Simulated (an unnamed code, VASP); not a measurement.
# Two plane-wave programs on C

```
C
1.0
     2.51806    0.00000    0.00000
    -1.25903    2.18071    0.00000
     0.00000    0.00000    8.30469
C
8
Direct
  0.97625 0.98936 0.09297
  0.02375 0.01064 0.59297
  0.02375 0.01064 0.40703
  0.97625 0.98936 0.90703
  0.31389 0.65795 0.15553
  0.68611 0.34205 0.65553
  0.35278 0.67538 0.34447
  0.64722 0.32462 0.84447
```

Change from the starting cell: mode 4 frozen in at -0.046 Å and mode 5 at -0.023 Å (largest displacements).

Alike in both runs: task single point; functional PBE; k mesh 12 × 12 × 4; occupations gaussian, width 0.05 eV; no spin polarisation.

```csv
,VASP,unnamed code
version,VASP 6.6.1,unnamed code
potentials or method,"VASP PAW PBE potentials, release 64 (C)","scalar-relativistic, plane waves, PAW"
plane-wave cutoff (eV),520,520
valence electrons in the cell,32,32
```

```tsv
	VASP	unnamed code	unnamed code less VASP
gap on the k mesh at the Fermi level (eV)	4.53	4.54	+0.010
least direct gap on the mesh (eV)	5.30	5.31	+0.007
pressure (GPa)	0.7	0.0	-0.62
traceless stress, the component that is largest in VASP (GPa)	-0.14	-0.14	0.000
rms of the force components (eV/Å)	0.184	0.184	+0.0001
```

Atom by atom the forces differ by 0.003 eV/Å (rms over components).

Time and hardware:

|  | VASP | unnamed code |
| --- | --- | --- |
| wall time | not given | 29 s |
| run on | 1 core | 2 threads |
| processor | Intel Xeon 6975P-C (Granite Rapids) | Arm Neoverse N1 |
| launch command | `mpirun -np 1 vasp_std > vasp.out` | `dft run input.yaml --threads 2 --pin off --max-ram 4096MiB --backend cpu --events-out ev --progress --plain --runs-dir out` |

Each time is that of a single run on a shared host, so it is rough. A time includes anything else that the run computed. The unnamed code was a development build.
